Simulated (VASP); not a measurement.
# Al2Au (Fm-3m) in VASP: electric field gradients with LDA

Aim: the electric field gradients of Al2Au with LDA.

Everything below comes from runs of VASP 6.6.1. Logs are shortened: lines on timing, memory, paths and dates and some standing lists are left out, and cuts for length are marked.

## Step 1: The cell of the first run

The structure is cubic, space group Fm-3m (No. 225). Conventional cell: a = 6.079 Å, b = 6.079 Å, c = 6.079 Å, α = 90.00°, β = 90.00°, γ = 90.00°. Within 3.5 Å of Al (site symmetry -43m) lie 4 Au at 2.63 Å and 6 Al at 3.04 Å. Within 3.5 Å of Au (site symmetry m-3m) lie 8 Al at 2.63 Å.

## Step 2: Electric field gradients, LDA (18.72 Å³/atom)

Contents of INCAR:

```
SYSTEM = Al2Au
ALGO     = Normal         ! electronic algorithm
EDIFF    = 1E-8           ! SCF threshold, eV
ENCUT    = 400            ! plane-wave cutoff, eV
GGA      = CA             ! functional
GGA_COMPAT= .FALSE.      
ISIF     = 2              ! what is computed and relaxed
ISMEAR   = -1             ! smearing method
LASPH    = .TRUE.         ! aspherical terms in the spheres
LCHARG   = .FALSE.        ! write CHGCAR
LEFG     = .TRUE.       
LREAL    = .FALSE.        ! projectors in reciprocal space
LWAVE    = .FALSE.        ! write WAVECAR
NBANDS   = 16             ! bands
NELM     = 120            ! most SCF steps
PREC     = Accurate       ! precision mode
SIGMA    = 0.05           ! smearing width, eV
```

Contents of KPOINTS:

```
k-points
0
G
  11 11 11
  0 0 0
```

Contents of POSCAR:

```
Al2Au
1.0
    0.0000000000      3.0394782115      3.0394782115
    3.0394782115      0.0000000000      3.0394782115
    3.0394782115      3.0394782115      0.0000000000
Al Au
2 1
Direct
    0.2500000000      0.2500000000      0.2500000000
    0.7500000000      0.7500000000      0.7500000000
    0.0000000000      0.0000000000      0.0000000000
```

Potentials or basis: VASP PAW LDA potentials, release 64 (Al, Au).

The run is started by

```bash
cat potpaw_LDA.64/Al/POTCAR potpaw_LDA.64/Au/POTCAR > POTCAR
mpirun -np 1 vasp_std > vasp.out
```

OUTCAR:

```text
SYSTEM = Al2Au
   EDIFF = 1E-8
   ENCUT = 400
   GGA = CA
   ISIF = 2
   ISMEAR = -1
   LASPH = .TRUE.
   LREAL = .FALSE.
   NELM = 120
   PREC = Accurate

 ion  position               nearest neighbor table
   1  0.250  0.250  0.250-   3 2.63   3 2.63   3 2.63   3 2.63   2 3.04   2 3.04   2 3.04   2 3.04
                             2 3.04   2 3.04
   2  0.750  0.750  0.750-   3 2.63   3 2.63   3 2.63   3 2.63   1 3.04   1 3.04   1 3.04   1 3.04
                             1 3.04   1 3.04
   3  0.000  0.000  0.000-   2 2.63   2 2.63   2 2.63   1 2.63   1 2.63   1 2.63   2 2.63   1 2.63

  LATTYP: Found a face centered cubic cell.
 ALAT       =     6.0789564230

  Lattice vectors:

 A1 = (   0.0000000000,   3.0394782115,   3.0394782115)
 A2 = (   3.0394782115,   0.0000000000,   3.0394782115)
 A3 = (   3.0394782115,   3.0394782115,   0.0000000000)

Analysis of symmetry for initial positions (statically):
=====================================================================
 Subroutine PRICEL returns:
 Original cell was already a primitive cell.

 Routine SETGRP: Setting up the symmetry group for a
 face centered cubic supercell.

 Subroutine GETGRP returns: Found 48 space group operations
 (whereof 48 operations were pure point group operations)
 out of a pool of 48 trial point group operations.

The static configuration has the point symmetry O_h .

Analysis of symmetry for dynamics (positions and initial velocities):
=====================================================================
 Subroutine PRICEL returns:
 Original cell was already a primitive cell.

 Routine SETGRP: Setting up the symmetry group for a
 face centered cubic supercell.

 Subroutine GETGRP returns: Found 48 space group operations
 (whereof 48 operations were pure point group operations)
 out of a pool of 48 trial point group operations.

The dynamic configuration has the point symmetry O_h .

 Subroutine INISYM returns: Found 48 space group operations
 (whereof 48 operations are pure point group operations),
 and found     1 'primitive' translations

----------------------------------------------------------------------------------------

                                     Primitive cell

  volume of cell :      56.1600

  direct lattice vectors                    reciprocal lattice vectors
     0.000000000  3.039478212  3.039478212    -0.164501919  0.164501919  0.164501919
     3.039478212  0.000000000  3.039478212     0.164501919 -0.164501919  0.164501919
     3.039478212  3.039478212  0.000000000     0.164501919  0.164501919 -0.164501919

  length of vectors
     4.298471309  4.298471309  4.298471309     0.284925682  0.284925682  0.284925682

  position of ions in fractional coordinates (direct lattice)
     0.250000000  0.250000000  0.250000000
     0.750000000  0.750000000  0.750000000
     0.000000000  0.000000000  0.000000000

  ion indices of the primitive-cell ions
   primitive index   ion index
                 1           1
                 2           2
                 3           3

----------------------------------------------------------------------------------------

 KPOINTS: k-points

Automatic generation of k-mesh.
 Grid dimensions read from file:
 generate k-points for:   11   11   11

 Generating k-lattice:

  Cartesian coordinates                     Fractional coordinates (reciprocal lattice)
    -0.014954720  0.014954720  0.014954720     0.090909091  0.000000000  0.000000000
     0.014954720 -0.014954720  0.014954720     0.000000000  0.090909091  0.000000000
     0.014954720  0.014954720 -0.014954720     0.000000000  0.000000000  0.090909091

  Length of vectors
     0.025902335  0.025902335  0.025902335

  Shift w.r.t. Gamma in fractional coordinates (k-lattice)
     0.000000000  0.000000000  0.000000000

 Subroutine IBZKPT returns following result:
 ===========================================

 Found     56 irreducible k-points:

 Following reciprocal coordinates:
            Coordinates               Weight
  0.000000  0.000000  0.000000      1.000000
  0.090909  0.000000  0.000000      8.000000
  0.181818  0.000000  0.000000      8.000000
  0.272727  0.000000  0.000000      8.000000
  0.363636  0.000000  0.000000      8.000000
  0.454545  0.000000  0.000000      8.000000
[... 16 lines left out ...]
 -0.272727  0.181818  0.000000     24.000000
 -0.181818  0.181818  0.000000     12.000000
 [... further k-points ...]
   k-points           NKPTS =     56   k-points in BZ     NKDIM =     56   number of bands    NBANDS=     16
   number of dos      NEDOS =    301   number of ions     NIONS =      3
   total plane-waves  NPLWV =  21952
   dimension x,y,z NGX =    28 NGY =   28 NGZ =   28
   dimension x,y,z NGXF=    56 NGYF=   56 NGZF=   56
   ions per type =               2   1
   NGX,Y,Z   is equivalent  to a cutoff of  10.83, 10.83, 10.83 a.u.
   NGXF,Y,Z  is equivalent  to a cutoff of  21.66, 21.66, 21.66 a.u.
 SYSTEM =  Al2Au
   PREC   = accura    normal or accurate (medium, high low for compatibility)
   ISTART =      0    job   : 0-new  1-cont  2-samecut
   ICHARG =      2    charge: 1-file 2-atom 10-const
   ISPIN  =      1    spin polarized calculation?
   LNONCOLLINEAR =      F non collinear calculations
   LSORBIT =      F    spin-orbit coupling
   LASPH  =      T    aspherical Exc in radial PAW
   ENCUT  =  400.0 eV  29.40 Ry    5.42 a.u.   7.01  7.01  7.01*2*pi/ulx,y,z
   NELM   =    120;   NELMIN=  2; NELMDL= -5     # of ELM steps
   EDIFF  = 0.1E-07   stopping-criterion for ELM
   LREAL  =      F    real-space projection
   EDIFFG = 0.1E-06   stopping-criterion for IOM
   NSW    =      0    number of steps for IOM
   IBRION =     -1    ionic relax: 0-MD 1-quasi-New 2-CG
   NFREE  =      0    steps in history (QN), initial steepest desc. (CG)
   ISIF   =      2    stress and relaxation
   ISYM   =      2    0-nonsym 1-usesym 2-fastsym
   POTIM  = 0.5000    time-step for ionic-motion
   TEBEG  =    0.0;   TEEND  =   0.0 temperature during run
   PSTRESS=    0.0 pullay stress
   NELECT =      17.0000    total number of electrons
   NUPDOWN=      -1.0000    fix difference up-down
   EMIN   =  10.00;   EMAX   =-10.00  energy-range for DOS
   EFERMI =   0.00;   METHOD = LEGACY
   ISMEAR =    -1;   SIGMA  =   0.05  broadening in eV -4-tet -1-fermi 0-gaus
   EFERMI_NEDOS =   21; number of points for ismear=-14 and -15
   IALGO  =     38    algorithm
   IMIX   =      4    mixing-type and parameters
     AMIX     =   0.40;   BMIX     =  1.00
     AMIX_MAG =   1.60;   BMIX_MAG =  1.00
  volume/ion in A,a.u.               =      18.72       126.33
  Fermi-wavevector in a.u.,A,eV,Ry     =   1.099214  2.077213 16.439520  1.208271
  Thomas-Fermi vector in A             =   2.235604
   LORBIT       =      0    0 simple, 1 ext, 2 COOP (PROOUT), +10 PAW based schemes
   GGA     = CA    functional components
   LHFCALC =     F    Hartree Fock is set to
   AEXX    =    0.0000 exact exchange contribution
   IVDW    =     0    specifies the selected vdW correction
   LEPSILON=     F    determine dielectric tensor
   LRPA    =     F    only Hartree local field effects (RPA)
 non-spin polarized calculation
  energy-cutoff  :      400.00
  volume of cell :       56.16
 maximum number of plane-waves:      1032
   NGX = 13   NGY = 13   NGZ = 13

 number of electron      17.0000005 magnetization

 Free energy of the ion-electron system (eV)
  ---------------------------------------------------
  ext. energy  EPLUGINS =         0.00000000
  ---------------------------------------------------
  free energy    TOTEN  =       -14.22365435 eV

  energy without entropy =      -14.21494032  energy(sigma->0) =      -14.21929734

 E-fermi :   7.1925     XC(G=0): -10.5469

 val. band max:        7.1300710046   @ k =   0.1818   0.0909   0.0000
 cond. band min:       7.1930600447   @ k =  -0.2727   0.2727   0.0000
 fundamental gap:      0.0629890401
 Fermi energy:         7.1925248356

 k-point     1 :       0.0000    0.0000    0.0000
  band No.  band energies     occupation
      1      -3.1134      2.00000
      2       0.7385      2.00000
      3       0.7385      2.00000
      4       0.7385      2.00000
      5       1.6620      2.00000
      6       1.6620      2.00000
[... 433 lines left out ...]
      3       0.9516      2.00000
      4       0.9711      2.00000
      5       1.5572      2.00000
      6       1.7523      2.00000
[... 8 lines left out ...]
     15      13.9324      0.00000
     16      15.9174      0.00000

 [... further k-points ...]

------------------------ aborting loop because EDIFF is reached ----------------------------------------

  FORCE on cell =-STRESS in cart. coord.  units (eV):
  Direction    XX          YY          ZZ          XY          YZ          ZX
  --------------------------------------------------------------------------------------
  -------------------------------------------------------------------------------------
  Total       -2.1773630     -2.1773630     -2.1773630      0.0000000     -0.0000000     -0.0000000
  in kB      -62.1175491    -62.1175491    -62.1175491      0.0000000     -0.0000000     -0.0000000
  external PRESSURE =     -62.1175491 kB  Pullay stress =       0.0000000 kB

 VOLUME and BASIS-vectors are now :
 -----------------------------------------------------------------------------
  energy-cutoff  :      400.00
  volume of cell :       56.16
      direct lattice vectors                 reciprocal lattice vectors
     0.000000000  3.039478212  3.039478212    -0.164501919  0.164501919  0.164501919
     3.039478212  0.000000000  3.039478212     0.164501919 -0.164501919  0.164501919
     3.039478212  3.039478212  0.000000000     0.164501919  0.164501919 -0.164501919

 POSITION                                       TOTAL-FORCE (eV/Angst)
 -----------------------------------------------------------------------------------
      1.51974      1.51974      1.51974         0.000000      0.000000      0.000000
      4.55922      4.55922      4.55922         0.000000     -0.000000     -0.000000
      0.00000      0.00000      0.00000        -0.000000      0.000000     -0.000000
 -----------------------------------------------------------------------------------
    total drift:                               -0.000000     -0.000000      0.000000

  FREE ENERGIE OF THE ION-ELECTRON SYSTEM (eV)
  ---------------------------------------------------
  free  energy   TOTEN  =       -14.2236543534 eV

  energy  without entropy=      -14.2149403249  energy(sigma->0) =      -14.21929734

 Electric field gradients (V/A^2)
---------------------------------------------------------------------
 ion       V_xx      V_yy      V_zz      V_xy      V_xz      V_yz
---------------------------------------------------------------------
   1      -0.000     0.000    -0.000     0.000     0.000     0.000
   2      -0.000     0.000    -0.000     0.000     0.000     0.000
   3      -0.000     0.000     0.000    -0.001    -0.001    -0.001
---------------------------------------------------------------------

 Electric field gradients after diagonalization (V/A^2)
 (convention: |V_zz| > |V_xx| > |V_yy|)
----------------------------------------------------------------------
 ion       V_xx      V_yy      V_zz     asymmetry (V_yy - V_xx)/ V_zz
----------------------------------------------------------------------
   1      -0.000    -0.000     0.000       0.000
   2      -0.000    -0.000     0.000       0.000
   3       0.001     0.001    -0.002       0.000
----------------------------------------------------------------------

           NMR quadrupolar parameters

 Cq : quadrupolar parameter    Cq=e*Q*V_zz/h
 eta: asymmetry parameters     (V_yy - V_xx)/ V_zz
 Q  : nuclear electric quadrupole moment in mb (millibarn)
----------------------------------------------------------------------
 ion       Cq(MHz)       eta       Q (mb)
----------------------------------------------------------------------
   1       0.000       0.000       1.000
   2       0.000       0.000       1.000
   3      -0.000       0.000       1.000
----------------------------------------------------------------------
```

Wall time 34 s (1 thread of Intel Xeon 8481C, shared host); peak memory 0.16 GiB.

Results:

```yaml
Free_energy: -14.2237 eV
Pressure: -6.2 GPa
Band_gap_on_the_k_mesh: zero (an odd number of electrons rules out a gap without spin polarisation)
Largest_electric_field_gradient_by_atom: under 0.05 V/Å² on every atom
```

Caveat: the cell stands under tension; spin-orbit coupling is left out, which moves the levels of the heavy elements.

The gap in the log of VASP goes by the Fermi energy; the results here count the filled bands.